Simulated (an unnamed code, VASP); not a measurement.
# BH12C4N in VASP and in the unnamed code

```
CELL_PARAMETERS angstrom
5.35270 -0.09014 0.03573
1.45327 5.26732 -0.00920
0.75818 1.27455 9.57570
ATOMIC_POSITIONS crystal
B 0.81843 0.76357 0.09827
B 0.18157 0.23643 0.90173
H 0.39519 0.50604 0.27599
H 0.60481 0.49396 0.72401
H 0.73269 0.57163 0.12382
H 0.26731 0.42837 0.87618
H 0.10557 0.39748 0.29548
H 0.89443 0.60252 0.70452
H 0.20796 0.81721 0.08781
H 0.79204 0.18279 0.91219
H 0.11725 0.68432 0.47230
H 0.88275 0.31568 0.52770
H 0.79572 0.84737 0.97400
H 0.20428 0.15263 0.02600
H 0.15208 0.92970 0.33841
H 0.84792 0.07030 0.66159
H 0.20506 0.52855 0.05727
H 0.79494 0.47145 0.94273
H 0.69491 0.99714 0.42939
H 0.30509 0.00286 0.57061
H 0.68334 0.69444 0.39128
H 0.31666 0.30556 0.60872
H 0.48550 0.02626 0.20006
H 0.51450 0.97374 0.79994
H 0.76393 0.14388 0.17754
H 0.23607 0.85612 0.82246
C 0.18467 0.56663 0.26881
C 0.81533 0.43337 0.73119
C 0.06384 0.76586 0.36514
C 0.93616 0.23414 0.63486
C 0.77040 0.85732 0.35586
C 0.22960 0.14268 0.64414
C 0.69682 0.96662 0.20567
C 0.30318 0.03338 0.79433
N 0.12380 0.66673 0.12077
N 0.87620 0.33327 0.87923
```

Alike in both runs: functional PBE; dispersion D3(BJ); k mesh 4 × 4 × 2; occupations gaussian, width 0.02 eV; no spin polarisation.

The unnamed code relaxed the structure, and its values are those at the end. VASP's run is a single point on that final structure, the one shown.

|  | VASP | unnamed code |
| --- | --- | --- |
| version | VASP 6.6.1 | unnamed code |
| potentials or method | VASP PAW PBE potentials, release 64 (B, H, C, N) | scalar-relativistic, plane waves, PAW |
| plane-wave cutoff (eV) | 520 | 420 |
| valence electrons in the cell | 72 | 72 |

VASP gave:

```
gap on the k mesh at the Fermi level (eV) : 5.46
least direct gap on the mesh (eV)         : 5.76
pressure (GPa)                            : -0.1
rms of the force components (eV/Å)        : 0.012
```

Task: What did the unnamed code give for the same quantities?

Result: gap on the k mesh at the Fermi level (eV): 5.46; least direct gap on the mesh (eV): 5.76; pressure (GPa): 0.0; rms of the force components (eV/Å): 0.002.

Cost of the runs:

|  | VASP | unnamed code |
| --- | --- | --- |
| wall time | not given | 57 s |
| run on | 1 core | 8 threads |
| processor | Intel Xeon Platinum 8259CL (Skylake/Cascade Lake) | AMD EPYC 7R43 (Zen 3) |
| launch command | `mpirun -np 1 vasp_std > vasp.out` | `dft run input.yaml --threads 8 --pin off --max-ram 16384MiB --backend cpu --events-out ev --progress --plain --runs-dir out` |

Each time is that of a single run on a host shared with other jobs, which can slow it. The unnamed code's time covers its whole relaxation, of 9 steps. The unnamed code was a development build.
